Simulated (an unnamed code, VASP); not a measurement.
EuIr: VASP beside the unnamed code

```
Eu Ir
1.0
     0.00000    2.77854    2.77854
     2.77854    0.00000    2.77854
     5.55708    5.55708    0.00000
Eu Ir
2 2
Direct
  0.00000 0.00000 0.00000
  0.00000 0.00000 0.50000
  0.50000 0.50000 0.25000
  0.50000 0.50000 0.75000
```

Alike in both runs: task relaxation of cell and atoms; functional PBE; k mesh 6 × 6 × 3; collinear spin.

|  | VASP | unnamed code |
| --- | --- | --- |
| version | VASP 6.6.1 | unnamed code |
| potentials or method | VASP PAW PBE potentials, release 64 (Eu, Ir) | PAW plane waves |
| plane-wave cutoff (eV) | 600 | 420 |
| occupations | fermi-dirac, width 0.1 eV | fermi-dirac |
| valence electrons in the cell | 52 | 68 |

```tsv
	VASP	unnamed code	unnamed code less VASP
gap on the k mesh at the Fermi level, each at its own relaxed structure (eV)	none	none	-
net moment per atom (μB)	2.99	2.99	+0.001
size of the moment on the site where the two differ most (μB)	6.26	6.36	+0.099
relaxed volume (Å³/atom)	24.21	24.18	-0.028
relaxed length of the cell vector where the two differ most in proportion (Å)	8.182	8.179	-0.0032
```

Site moments also hang on the region over which each program counts them. A gap of «none» marks a metal or a gap that the smearing closes. VASP's potentials hold 52 valence electrons a cell and the unnamed code's 68, so a difference there can come from the potentials and not from the codes. The unnamed code's warnings: given moment on shells.

Neither program's run includes spin-orbit coupling.
